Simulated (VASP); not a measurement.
# Ba (Pm-3m) in VASP: notebook

The runs below take Ba through single point, with PBE.

Program: VASP 6.6.1. These are calculated values, not measurements. Logs are shortened: lines on timing, memory, paths and dates and some standing lists are left out, and cuts for length are marked.

**1. The cell of the first run**

The structure is cubic, space group Pm-3m (No. 221). The conventional cell has a = 3.883 Å, b = 3.883 Å, c = 3.883 Å, α = 90.00°, β = 90.00°, γ = 90.00°. Within 5.1 Å of Ba (site symmetry m-3m) lie 6 Ba at 3.88 Å.

This isn't the form of Ba at room conditions, which is bcc.

**2. Single point, PBE (58.55 Å³/atom)**

Contents of INCAR:

```
ALGO = Normal
EDIFF = 1E-7
ENCUT = 520
GGA = PE
ISIF = 2
ISMEAR = -1
LASPH = T
LCHARG = T
LELF = T
LREAL = F
LVHAR = T
LWAVE = F
NBANDS = 11
NELM = 100
PREC = Accurate
SIGMA = 0.05
```

Contents of KPOINTS:

```
k-points
0
Gamma
  13 13 13
```

Contents of POSCAR:

```
Ba
1.0
    3.8830355282      0.0000000000      0.0000000000
    0.0000000000      3.8830355282      0.0000000000
    0.0000000000      0.0000000000      3.8830355282
Ba
1
Direct
    0.0000000000      0.0000000000      0.0000000000
```

Potentials or basis: VASP PAW PBE potentials, release 64 (Ba_sv).

Command:

```bash
cat potpaw_PBE.64/Ba_sv/POTCAR > POTCAR
mpirun -np 1 vasp_std > vasp.out
```

OUTCAR:

```text
EDIFF = 1E-7
   ENCUT = 520
   GGA = PE
   ISIF = 2
   ISMEAR = -1
   LASPH = T
   LREAL = F
   NELM = 100
   PREC = Accurate

 ion  position               nearest neighbor table
   1  0.000  0.000  0.000-

  LATTYP: Found a simple cubic cell.
 ALAT       =     3.8830355282

  Lattice vectors:

 A1 = (   3.8830355282,   0.0000000000,   0.0000000000)
 A2 = (   0.0000000000,   3.8830355282,   0.0000000000)
 A3 = (   0.0000000000,   0.0000000000,   3.8830355282)

Analysis of symmetry for initial positions (statically):
=====================================================================
 Subroutine PRICEL returns:
 Original cell was already a primitive cell.

 Routine SETGRP: Setting up the symmetry group for a
 simple cubic supercell.

 Subroutine GETGRP returns: Found 48 space group operations
 (whereof 48 operations were pure point group operations)
 out of a pool of 48 trial point group operations.

The static configuration has the point symmetry O_h .

Analysis of symmetry for dynamics (positions and initial velocities):
=====================================================================
 Subroutine PRICEL returns:
 Original cell was already a primitive cell.

 Routine SETGRP: Setting up the symmetry group for a
 simple cubic supercell.

 Subroutine GETGRP returns: Found 48 space group operations
 (whereof 48 operations were pure point group operations)
 out of a pool of 48 trial point group operations.

The dynamic configuration has the point symmetry O_h .

 Subroutine INISYM returns: Found 48 space group operations
 (whereof 48 operations are pure point group operations),
 and found     1 'primitive' translations

----------------------------------------------------------------------------------------

                                     Primitive cell

  volume of cell :      58.5483

  direct lattice vectors                    reciprocal lattice vectors
     3.883035528  0.000000000  0.000000000     0.257530479  0.000000000  0.000000000
     0.000000000  3.883035528  0.000000000     0.000000000  0.257530479  0.000000000
     0.000000000  0.000000000  3.883035528     0.000000000  0.000000000  0.257530479

  length of vectors
     3.883035528  3.883035528  3.883035528     0.257530479  0.257530479  0.257530479

  position of ions in fractional coordinates (direct lattice)
     0.000000000  0.000000000  0.000000000

  ion indices of the primitive-cell ions
   primitive index   ion index
                 1           1

----------------------------------------------------------------------------------------

 KPOINTS: k-points

Automatic generation of k-mesh.
 Grid dimensions read from file:
 generate k-points for:   13   13   13

 Generating k-lattice:

  Cartesian coordinates                     Fractional coordinates (reciprocal lattice)
     0.019810037  0.000000000  0.000000000     0.076923077  0.000000000  0.000000000
     0.000000000  0.019810037  0.000000000     0.000000000  0.076923077  0.000000000
     0.000000000  0.000000000  0.019810037     0.000000000  0.000000000  0.076923077

  Length of vectors
     0.019810037  0.019810037  0.019810037

  Shift w.r.t. Gamma in fractional coordinates (k-lattice)
     0.000000000  0.000000000  0.000000000

 Subroutine IBZKPT returns following result:
 ===========================================

 Found     84 irreducible k-points:

 Following reciprocal coordinates:
            Coordinates               Weight
  0.000000  0.000000  0.000000      1.000000
  0.076923  0.000000  0.000000      6.000000
  0.153846  0.000000  0.000000      6.000000
  0.230769  0.000000  0.000000      6.000000
  0.307692  0.000000  0.000000      6.000000
  0.384615  0.000000  0.000000      6.000000
[... 16 lines left out ...]
  0.307692  0.307692  0.000000     12.000000
  0.384615  0.307692  0.000000     24.000000
 [... further k-points ...]
   k-points           NKPTS =     84   k-points in BZ     NKDIM =     84   number of bands    NBANDS=     11
   number of dos      NEDOS =    301   number of ions     NIONS =      1
   total plane-waves  NPLWV =  27000
   dimension x,y,z NGX =    30 NGY =   30 NGZ =   30
   dimension x,y,z NGXF=    60 NGYF=   60 NGZF=   60
   ions per type =               1
   NGX,Y,Z   is equivalent  to a cutoff of  12.84, 12.84, 12.84 a.u.
   NGXF,Y,Z  is equivalent  to a cutoff of  25.69, 25.69, 25.69 a.u.
 SYSTEM =  unknown system
   PREC   = accura    normal or accurate (medium, high low for compatibility)
   ISTART =      0    job   : 0-new  1-cont  2-samecut
   ICHARG =      2    charge: 1-file 2-atom 10-const
   ISPIN  =      1    spin polarized calculation?
   LNONCOLLINEAR =      F non collinear calculations
   LSORBIT =      F    spin-orbit coupling
   LASPH  =      T    aspherical Exc in radial PAW
   ENCUT  =  520.0 eV  38.22 Ry    6.18 a.u.   7.22  7.22  7.22*2*pi/ulx,y,z
   NELM   =    100;   NELMIN=  2; NELMDL= -5     # of ELM steps
   EDIFF  = 0.1E-06   stopping-criterion for ELM
   LREAL  =      F    real-space projection
   EDIFFG = 0.1E-05   stopping-criterion for IOM
   NSW    =      0    number of steps for IOM
   IBRION =     -1    ionic relax: 0-MD 1-quasi-New 2-CG
   NFREE  =      0    steps in history (QN), initial steepest desc. (CG)
   ISIF   =      2    stress and relaxation
   ISYM   =      2    0-nonsym 1-usesym 2-fastsym
   POTIM  = 0.5000    time-step for ionic-motion
   TEBEG  =    0.0;   TEEND  =   0.0 temperature during run
   PSTRESS=    0.0 pullay stress
   NELECT =      10.0000    total number of electrons
   NUPDOWN=      -1.0000    fix difference up-down
   EMIN   =  10.00;   EMAX   =-10.00  energy-range for DOS
   EFERMI =   0.00;   METHOD = LEGACY
   ISMEAR =    -1;   SIGMA  =   0.05  broadening in eV -4-tet -1-fermi 0-gaus
   EFERMI_NEDOS =   21; number of points for ismear=-14 and -15
   IALGO  =     38    algorithm
   IMIX   =      4    mixing-type and parameters
     AMIX     =   0.40;   BMIX     =  1.00
     AMIX_MAG =   1.60;   BMIX_MAG =  1.00
  volume/ion in A,a.u.               =      58.55       395.10
  Fermi-wavevector in a.u.,A,eV,Ry     =   0.908316  1.716468 11.225314  0.825037
  Thomas-Fermi vector in A             =   2.032227
   LORBIT       =      0    0 simple, 1 ext, 2 COOP (PROOUT), +10 PAW based schemes
   GGA     = PE    functional components
   LHFCALC =     F    Hartree Fock is set to
   AEXX    =    0.0000 exact exchange contribution
   IVDW    =     0    specifies the selected vdW correction
   LEPSILON=     F    determine dielectric tensor
   LRPA    =     F    only Hartree local field effects (RPA)
 non-spin polarized calculation
  energy-cutoff  :      520.00
  volume of cell :       58.55
 maximum number of plane-waves:      1596
 NGX is ok and might be reduce to    30
   NGX = 15   NGY = 15   NGZ = 15

 number of electron      10.0000002 magnetization

 Free energy of the ion-electron system (eV)
  ---------------------------------------------------
  ext. energy  EPLUGINS =         0.00000000
  ---------------------------------------------------
  free energy    TOTEN  =        -1.59509640 eV

  energy without entropy =       -1.59033279  energy(sigma->0) =       -1.59271459

 E-fermi :   1.8144     XC(G=0):  -7.6313

 val. band max:        1.8099049432   @ k =   0.4615   0.1538   0.1538
 cond. band min:       1.8353879916   @ k =   0.0000   0.0000   0.0000
 fundamental gap:      0.0254830484
 Fermi energy:         1.8143934652

 k-point     1 :       0.0000    0.0000    0.0000
  band No.  band energies     occupation
      1     -27.2880      2.00000
      2     -12.0743      2.00000
      3     -12.0743      2.00000
      4     -12.0743      2.00000
      5      -0.7623      2.00000
      6       1.8354      0.79309
      7       1.8354      0.79309
      8       6.9267      0.00000
      9       6.9267      0.00000
     10       6.9267      0.00000
     11       9.7179      0.00000

 k-point     2 :       0.0769    0.0000    0.0000
  band No.  band energies     occupation
      1     -27.2839      2.00000
      2     -12.1262      2.00000
      3     -12.0699      2.00000
      4     -12.0699      2.00000
      5      -0.6674      2.00000
      6       1.8646      0.53589
      7       1.9368      0.15903
      8       6.6691      0.00000
      9       6.6691      0.00000
     10       6.9417      0.00000
     11       9.2892      0.00000

 k-point     3 :       0.1538    0.0000    0.0000
  band No.  band energies     occupation
      1     -27.2726      2.00000
      2     -12.2660      2.00000
      3     -12.0578      2.00000
      4     -12.0578      2.00000
      5      -0.4064      2.00000
      6       1.9484      0.12829
      7       2.2216      0.00058
      8       6.1232      0.00000
      9       6.1232      0.00000
     10       6.9839      0.00000
     11       8.5111      0.00000

 k-point     4 :       0.2308    0.0000    0.0000
  band No.  band energies     occupation
      1     -27.2566      2.00000
      2     -12.4547      2.00000
      3     -12.0405      2.00000
      4     -12.0405      2.00000
      5      -0.0342      2.00000
      6       2.0740      0.01105
      7       2.6042      0.00000
      8       5.5530      0.00000
      9       5.5530      0.00000
     10       7.0450      0.00000
     11       7.8789      0.00000
[... 239 lines left out ...]
 k-point    22 :       0.4615    0.2308    0.0000
  band No.  band energies     occupation
      1     -27.1868      2.00000
      2     -12.8274      2.00000
      3     -12.3561      2.00000
      4     -11.9659      2.00000
      5       1.5956      1.97516
      6       1.9674      0.08953
      7       3.4351      0.00000
      8       4.7703      0.00000
      9       4.9174      0.00000
     10       6.0288      0.00000
     11       8.7114      0.00000

 k-point    23 :       0.3077    0.3077    0.0000
  band No.  band energies     occupation
      1     -27.1921      2.00000
      2     -12.5833      2.00000
      3     -12.5596      2.00000
      4     -11.9717      2.00000
      5       1.1831      1.99999
      6       2.2148      0.00067
      7       4.0656      0.00000
      8       4.3193      0.00000
      9       5.2731      0.00000
     10       5.5403      0.00000
     11       8.4562      0.00000

 k-point    24 :       0.3846    0.3077    0.0000
  band No.  band energies     occupation
      1     -27.1781      2.00000
      2     -12.7183      2.00000
      3     -12.5490      2.00000
      4     -11.9569      2.00000
      5       1.2539      1.99997
      6       2.1630      0.00188
      7       4.1912      0.00000
      8       4.8014      0.00000
      9       5.0538      0.00000
     10       5.5289      0.00000
     11       8.3885      0.00000

 [... further k-points ...]
[... 5 lines left out ...]
  --------------------------------------------------------------------------------------
  -------------------------------------------------------------------------------------
  Total        0.2072567      0.2072567      0.2072567      0.0000000      0.0000000     -0.0000000
  in kB        5.6715939      5.6715939      5.6715939      0.0000000      0.0000000     -0.0000000
  external PRESSURE =       5.6715939 kB  Pullay stress =       0.0000000 kB

 VOLUME and BASIS-vectors are now :
 -----------------------------------------------------------------------------
  energy-cutoff  :      520.00
  volume of cell :       58.55
      direct lattice vectors                 reciprocal lattice vectors
     3.883035528  0.000000000  0.000000000     0.257530479  0.000000000  0.000000000
     0.000000000  3.883035528  0.000000000     0.000000000  0.257530479  0.000000000
     0.000000000  0.000000000  3.883035528     0.000000000  0.000000000  0.257530479

 POSITION                                       TOTAL-FORCE (eV/Angst)
 -----------------------------------------------------------------------------------
      0.00000      0.00000      0.00000         0.000000      0.000000      0.000000
 -----------------------------------------------------------------------------------
    total drift:                                0.000000      0.000000     -0.000000

  FREE ENERGIE OF THE ION-ELECTRON SYSTEM (eV)
  ---------------------------------------------------
  free  energy   TOTEN  =        -1.5950963980 eV

  energy  without entropy=       -1.5903327865  energy(sigma->0) =       -1.59271459
```

Run time: 78 s. Hardware: 1 thread of Intel Xeon 8259CL, shared host; peak memory 0.2 GiB.

What came out:

- Free energy: -1.5951 eV
- Pressure: 0.6 GPa
- Band gap on the k mesh: zero (bands 5 and 6 overlap by 0.03 eV)

Caveat: spin-orbit coupling is left out, which moves the levels of the heavy elements.

**3. Single point, PBE (60.09 Å³/atom)**

This run uses another cell than the first one, of 60.09 Å³/atom.

Contents of INCAR:

```
PREC = Accurate
ENCUT = 520
EDIFF = 1E-6
ISMEAR = -1
SIGMA = 0.05
LREAL = False
LASPH = True
NELM = 100
ALGO = Normal
ISIF = 2
LWAVE = False
LCHARG = True
GGA = PE
LELF = True
LVHAR = True
NBANDS = 11
```

Contents of KPOINTS:

```
regular mesh
0
Gamma
  13 13 13
```

Contents of POSCAR:

```
Ba
1.0
    3.9168027494      0.0000000000      0.0000000000
    0.0000000000      3.9168027494      0.0000000000
    0.0000000000      0.0000000000      3.9168027494
Ba
1
Direct
    0.0000000000      0.0000000000      0.0000000000
```

Potentials or basis: VASP PAW PBE potentials, release 64 (Ba_sv).

Command:

```bash
cat potpaw_PBE.64/Ba_sv/POTCAR > POTCAR
mpirun -np 1 vasp_std > vasp.out
```

OUTCAR:

```text
PREC = Accurate
   ENCUT = 520
   EDIFF = 1E-6
   ISMEAR = -1
   LREAL = False
   LASPH = True
   NELM = 100
   ISIF = 2
   GGA = PE

 ion  position               nearest neighbor table
   1  0.000  0.000  0.000-

  LATTYP: Found a simple cubic cell.
 ALAT       =     3.9168027494

  Lattice vectors:

 A1 = (   3.9168027494,   0.0000000000,   0.0000000000)
 A2 = (   0.0000000000,   3.9168027494,   0.0000000000)
 A3 = (   0.0000000000,   0.0000000000,   3.9168027494)

Analysis of symmetry for initial positions (statically):
=====================================================================
 Subroutine PRICEL returns:
 Original cell was already a primitive cell.

 Routine SETGRP: Setting up the symmetry group for a
 simple cubic supercell.

 Subroutine GETGRP returns: Found 48 space group operations
 (whereof 48 operations were pure point group operations)
 out of a pool of 48 trial point group operations.

The static configuration has the point symmetry O_h .

[... 155 lines left out ...]

  energy without entropy =       -1.59468298  energy(sigma->0) =       -1.59704156

 E-fermi :   1.7262     XC(G=0):  -7.5458

 val. band max:        1.7158111177   @ k =   0.4615   0.4615   0.4615
 cond. band min:       1.7623188161   @ k =   0.0000   0.0000   0.0000
 fundamental gap:      0.0465076984
 Fermi energy:         1.7262170097

 k-point     1 :       0.0000    0.0000    0.0000
  band No.  band energies     occupation
      1     -27.4047      2.00000
      2     -12.2169      2.00000
      3     -12.2169      2.00000
      4     -12.2169      2.00000
      5      -0.8488      2.00000
      6       1.7623      0.65389
      7       1.7623      0.65389
      8       6.7091      0.00000
      9       6.7091      0.00000
     10       6.7091      0.00000
     11       9.4749      0.00000
[... 309 lines left out ...]
 k-point    24 :       0.3846    0.3077    0.0000
  band No.  band energies     occupation
      1     -27.3052      2.00000
      2     -12.8163      2.00000
      3     -12.6586      2.00000
      4     -12.1083      2.00000
      5       1.1743      1.99997
      6       2.0543      0.00282
      7       4.0197      0.00000
      8       4.6145      0.00000
      9       4.8986      0.00000
     10       5.3586      0.00000
     11       8.1596      0.00000

 [... further k-points ...]
[... 5 lines left out ...]
  --------------------------------------------------------------------------------------
  -------------------------------------------------------------------------------------
  Total        0.1231562      0.1231562      0.1231562      0.0000000      0.0000000     -0.0000000
  in kB        3.2837640      3.2837640      3.2837640      0.0000000      0.0000000     -0.0000000
  external PRESSURE =       3.2837640 kB  Pullay stress =       0.0000000 kB

 VOLUME and BASIS-vectors are now :
 -----------------------------------------------------------------------------
  energy-cutoff  :      520.00
  volume of cell :       60.09
      direct lattice vectors                 reciprocal lattice vectors
     3.916802749  0.000000000  0.000000000     0.255310278  0.000000000  0.000000000
     0.000000000  3.916802749  0.000000000     0.000000000  0.255310278  0.000000000
     0.000000000  0.000000000  3.916802749     0.000000000  0.000000000  0.255310278

 POSITION                                       TOTAL-FORCE (eV/Angst)
 -----------------------------------------------------------------------------------
      0.00000      0.00000      0.00000         0.000000      0.000000      0.000000
 -----------------------------------------------------------------------------------
    total drift:                                0.000000      0.000000     -0.000000

  FREE ENERGIE OF THE ION-ELECTRON SYSTEM (eV)
  ---------------------------------------------------
  free  energy   TOTEN  =        -1.5994001294 eV

  energy  without entropy=       -1.5946829807  energy(sigma->0) =       -1.59704156
```

It took 67 s on 1 thread of Intel Xeon 8259CL, shared host; peak memory 0.2 GiB.

What came out:

```
Free energy : -1.5994 eV
Pressure    : 0.3 GPa
```

Caveat: spin-orbit coupling is left out, which moves the levels of the heavy elements.

The gap in the log of VASP goes by the Fermi energy; the results here count the filled bands.